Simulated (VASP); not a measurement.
# WSe2 (P6_3/mmc) in VASP: dielectric tensor with PBE+D3(BJ)

Aim: the dielectric tensor of WSe2 with PBE+D3(BJ).

Program: VASP 6.6.1. These are calculated values, not measurements. Logs are shortened: lines on timing, memory, paths and dates and some standing lists are left out, and cuts for length are marked.

## Step 1: The cell of the first run

Symmetry: P6_3/mmc, No. 194, hexagonal system. The conventional cell has a = 3.291 Å, b = 3.291 Å, c = 12.966 Å, α = 90.00°, β = 90.00°, γ = 120.00°. W (site symmetry -6m2) has 6 Se at 2.54 Å and 6 W at 3.29 Å within 3.3 Å. Se (site symmetry 3m) has 3 W at 2.54 Å and 7 Se at 3.29 to 3.37 Å within 3.4 Å.

## Step 2: Dielectric tensor, PBE+D3(BJ)

The input, INCAR:

```
SYSTEM = WSe2
PREC = Accurate ; ENCUT = 520
EDIFF = 1E-8 ; ISMEAR = 0
SIGMA = 0.01 ; LREAL = .FALSE.
LASPH = .TRUE. ; NELM = 80
ALGO = Normal ; ISIF = 2
LWAVE = .FALSE. ; LCHARG = .FALSE.
GGA = PE ; IVDW = 12
LEPSILON = .TRUE.
```

The input, KPOINTS:

```
Automatic mesh
0
G
  8 8 2
  0 0 0
```

The input, POSCAR:

```
WSe2
1.0
    3.2905016164      0.0000000000      0.0000000000
   -1.6452508082      2.8496579910      0.0000000000
    0.0000000000      0.0000000000     12.9660459106
W Se
2 4
Direct
    0.3333333333      0.6666666667      0.2500000000
    0.6666666667      0.3333333333      0.7500000000
    0.3333333333      0.6666666667      0.6202201459
    0.6666666667      0.3333333333      0.1202201459
    0.3333333333      0.6666666667      0.8797798541
    0.6666666667      0.3333333333      0.3797798541
```

Potentials or basis: VASP PAW PBE potentials, release 64 (W_sv, Se).

Run with:

```console
$ cat potpaw_PBE.64/W_sv/POTCAR potpaw_PBE.64/Se/POTCAR > POTCAR
$ mpirun -np 1 vasp_std > vasp.out
```

OUTCAR:

```text
SYSTEM = WSe2
   PREC = Accurate
   ENCUT = 520
   EDIFF = 1E-8
   ISMEAR = 0
   LREAL = .FALSE.
   LASPH = .TRUE.
   NELM = 80
   ISIF = 2
   GGA = PE
   IVDW = 12
   LEPSILON = .TRUE.
 IVDW          = 12

 ion  position               nearest neighbor table
   1  0.333  0.667  0.250-   4 2.54   6 2.54   4 2.54   6 2.54   4 2.54   6 2.54
   2  0.667  0.333  0.750-   3 2.54   5 2.54   3 2.54   5 2.54   3 2.54   5 2.54
   3  0.333  0.667  0.620-   2 2.54   2 2.54   2 2.54
   4  0.667  0.333  0.120-   1 2.54   1 2.54   1 2.54
   5  0.333  0.667  0.880-   2 2.54   2 2.54   2 2.54
   6  0.667  0.333  0.380-   1 2.54   1 2.54   1 2.54

  LATTYP: Found a hexagonal cell.
 ALAT       =     3.2905016164
 C/A-ratio  =     3.9404466012

  Lattice vectors:

 A1 = (   3.2905016164,   0.0000000000,   0.0000000000)
 A2 = (  -1.6452508082,   2.8496579910,   0.0000000000)
 A3 = (   0.0000000000,   0.0000000000,  12.9660459106)

Analysis of symmetry for initial positions (statically):
=====================================================================
 Subroutine PRICEL returns:
 Original cell was already a primitive cell.

 Routine SETGRP: Setting up the symmetry group for a
 hexagonal supercell.

 Subroutine GETGRP returns: Found 24 space group operations
 (whereof 12 operations were pure point group operations)
 out of a pool of 24 trial point group operations.

The static configuration has the point symmetry D_3d.
 The point group associated with its full space group is D_6h.

Analysis of symmetry for dynamics (positions and initial velocities):
=====================================================================
 Subroutine PRICEL returns:
 Original cell was already a primitive cell.

 Routine SETGRP: Setting up the symmetry group for a
 hexagonal supercell.

 Subroutine GETGRP returns: Found 24 space group operations
 (whereof 12 operations were pure point group operations)
 out of a pool of 24 trial point group operations.

The dynamic configuration has the point symmetry D_3d.
 The point group associated with its full space group is D_6h.

 Subroutine INISYM returns: Found 24 space group operations
 (whereof 12 operations are pure point group operations),
 and found     1 'primitive' translations

----------------------------------------------------------------------------------------

                                     Primitive cell

  volume of cell :     121.5801
[... 846 lines left out ...]
 -----------------------------------------------------------------------------------
    total drift:                               -0.000000      0.000000     -0.000000

  FREE ENERGIE OF THE ION-ELECTRON SYSTEM (eV)
  ---------------------------------------------------
  free  energy   TOTEN  =       -45.9243607311 eV

  energy  without entropy=      -45.9243607311  energy(sigma->0) =      -45.92436073

 HEAD OF MICROSCOPIC STATIC DIELECTRIC TENSOR (INDEPENDENT PARTICLE, excluding Hartree and local field effects)
 ------------------------------------------------------
          15.940018     0.000000     0.000000
          -0.000000    15.940018    -0.000000
           0.000000     0.000000    10.959732
 ------------------------------------------------------

 Free energy of the ion-electron system (eV)
  ---------------------------------------------------
  ---------------------------------------------------
  free energy    TOTEN  =        -5.13344477 eV

  energy without entropy =       -5.13344477

------------------------ aborting loop because EDIFF is reached ----------------------------------------

 Edisp (eV)   -2.79121

 E8    (eV) :    -1.2449
[... 7 lines left out ...]
 E8    (eV) :    -1.2449

--------------------------------------- Ionic step        3  -------------------------------------------

 Free energy of the ion-electron system (eV)
  ---------------------------------------------------
  ---------------------------------------------------
  free energy    TOTEN  =        -2.37675459 eV

  energy without entropy =       -2.37675459

------------------------ aborting loop because EDIFF is reached ----------------------------------------

 Edisp (eV)   -2.79121

 E8    (eV) :    -1.2449

 PIEZOELECTRIC TENSOR FIELD DIRECTION 3  (e Angst)
 -----------------------------------------------------------------------------
    -0.00001  0.00000  0.00000           ( -0.00000  0.00000  0.00000)
     0.00000 -0.00001 -0.00000           (  0.00000 -0.00000  0.00000)
    -0.00000 -0.00000  0.00003           (  0.00000  0.00000 -0.00000)

 PIEZOELECTRIC TENSOR FIELD DIRECTION 3  (C/m^2)
 -----------------------------------------------------------------------------
    -0.00000  0.00000  0.00000
     0.00000 -0.00000 -0.00000
    -0.00000 -0.00000  0.00000

 MACROSCOPIC STATIC DIELECTRIC TENSOR (including local field effects in DFT)
 ------------------------------------------------------
          15.318956     0.000000     0.000000
           0.000000    15.318956     0.000000
          -0.000000    -0.000000     7.630931
 ------------------------------------------------------

 PIEZOELECTRIC TENSOR (including local field effects)  for field in x, y, z        (e  Angst)
          XX          YY          ZZ          XY          YZ          ZX
  --------------------------------------------------------------------------------
  x     0.00000     0.00000     0.00000     0.00000     0.00000     0.00000
  y     0.00000     0.00000     0.00000     0.00000     0.00000     0.00000
  z     0.00000     0.00000     0.00000     0.00000     0.00000     0.00000

 PIEZOELECTRIC TENSOR (including local field effects)  for field in x, y, z        (C/m^2)
          XX          YY          ZZ          XY          YZ          ZX
  --------------------------------------------------------------------------------
  x     0.00000     0.00000     0.00000     0.00000     0.00000     0.00000
  y     0.00000     0.00000     0.00000     0.00000     0.00000     0.00000
  z     0.00000     0.00000     0.00000     0.00000     0.00000     0.00000

 BORN EFFECTIVE CHARGES (including local field effects) (in |e|, cummulative output)
 ---------------------------------------------------------------------------------
 ion    1
    1    -1.22493     0.00000     0.00000
    2     0.00000    -1.22493     0.00000
    3    -0.00000    -0.00000    -0.76252
 ion    2
    1    -1.22493     0.00000    -0.00000
    2     0.00000    -1.22493     0.00000
    3    -0.00000    -0.00000    -0.76252
 ion    3
    1     0.61247     0.00000     0.00000
    2     0.00000     0.61247    -0.00000
    3     0.00000     0.00000     0.38126
 ion    4
    1     0.61247     0.00000     0.00000
    2     0.00000     0.61247     0.00000
    3    -0.00000    -0.00000     0.38126
 ion    5
    1     0.61247     0.00000     0.00000
    2     0.00000     0.61247     0.00000
    3    -0.00000     0.00000     0.38126
 ion    6
    1     0.61247     0.00000     0.00000
    2     0.00000     0.61247     0.00000
    3     0.00000     0.00000     0.38126
```

stdout:

```text
POSCAR found type information on POSCAR W Se
 POSCAR found :  2 types and       6 ions
 scaLAPACK will be used
 LDA part: xc-table for (Slater+PW92), standard interpolation
 POSCAR, INCAR and KPOINTS ok, starting setup
 FFT: planning ... GRIDC
 FFT: planning ... GRID_SOFT
 FFT: planning ... GRID
 WAVECAR not read
 entering main loop
 Linear response reoptimize wavefunctions to high precision
 Linear response G [H, r] |phi>, progress :
  Direction:   1
 Linear response G [H, r] |phi>, progress :
  Direction:   2
 Linear response G [H, r] |phi>, progress :
  Direction:   3
 Linear response to external field (no local field effect), progress :
  Direction:   1
 dielectric tensor                  component  1 :    16.036    -1.402     0.000
 Linear response to external field (no local field effect), progress :
  Direction:   2
 dielectric tensor                  component  2 :    -1.402    15.844     0.000
 Linear response to external field (no local field effect), progress :
  Direction:   3
 dielectric tensor                  component  3 :     0.000     0.000    10.960
 Linear response to external field, progress :
  Direction:   1
 dielectric tensor                  component  1 :    15.319    -0.430     0.000
 Linear response to external field, progress :
  Direction:   2
 dielectric tensor                  component  2 :    -0.419    15.319     0.000
 Linear response to external field, progress :
  Direction:   3
 dielectric tensor                  component  3 :     0.000     0.000     7.631
 Born effective charges drift removed
```

It took 18 min on 1 thread of Intel Xeon (Emerald Rapids), shared host; peak memory 0.52 GiB.

Results:

```yaml
Band_gap_on_the_k_mesh: 1.07 eV (least direct gap 1.89 eV)
Electronic_dielectric_tensor_diagonal: 15.32, 15.32, 7.63
Born_charges_mean_of_the_diagonal: W -1.07; Se +0.54 e
Dispersion_energy_per_atom: -0.465 eV
```

Electronic dielectric tensor:
```
15.32  0.00  0.00
 0.00 15.32  0.00
 0.00  0.00  7.63
```

Born effective charge tensors (e):
atom 1, W
```
-1.22  0.00  0.00
 0.00 -1.22  0.00
 0.00  0.00 -0.76
```
atom 2, W
```
-1.22  0.00  0.00
 0.00 -1.22  0.00
 0.00  0.00 -0.76
```
atom 3, Se
```
0.61 0.00 0.00
0.00 0.61 0.00
0.00 0.00 0.38
```
atom 4, Se
```
0.61 0.00 0.00
0.00 0.61 0.00
0.00 0.00 0.38
```
atom 5, Se
```
0.61 0.00 0.00
0.00 0.61 0.00
0.00 0.00 0.38
```
atom 6, Se
```
0.61 0.00 0.00
0.00 0.61 0.00
0.00 0.00 0.38
```

Caveat: spin-orbit coupling is left out, which moves the levels of the heavy elements. As with any semilocal functional, this PBE gap is likely too small.
